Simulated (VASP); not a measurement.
RbGaI3:

```
Ga Rb I
1.0
     5.97411    0.00000    0.00000
     0.00000    5.97411    0.00000
     0.00000    0.00000    5.97411
Ga Rb I
1 1 3
Cartesian
  0.0000 0.0000 0.0000
  2.9871 2.9871 2.9871
  2.9871 0.0000 0.0000
  0.0000 2.9871 0.0000
  0.0000 0.0000 2.9871
```

Base run:

| Quantity | Value |
| --- | --- |
| Program | VASP 6.6.1 |
| Functional | PBE |
| Potentials or basis | VASP PAW PBE potentials, release 64 (Ga_d, Rb_sv, I) |
| Cutoff | 500 eV |
| k mesh | 3 × 3 × 3 |
| Occupations | fermi-dirac, width 0.0309 eV |
| Spin | no spin polarisation |

Its results: band gap on the k mesh zero (an odd number of electrons rules out a gap without spin polarisation); pressure -0.5 GPa.

Q: The run is repeated on the same cell with these changes: dispersion from none to D3(BJ). What comes out?

A: Band gap on the k mesh zero (an odd number of electrons rules out a gap without spin polarisation); pressure -1.4 GPa.

Dispersion adds attraction, which lowers the pressure at fixed volume and, as a term added to the energy, leaves the levels alone.

Caveats: spin-orbit coupling is left out, which moves the levels of the heavy elements; an odd number of electrons without spin polarisation forces a metal; a magnetic or distorted state may lie lower.

Wall time of the runs with 5 atoms in the input: PBE+D3(BJ) single point, 26 s; PBE single point, 39 s. They ran on one MPI rank of Intel Xeon 8481C. Launch command: `mpirun -np 1 vasp_std > vasp.out`. This isn't a like-for-like benchmark. The hosts were shared, so the times are rough.
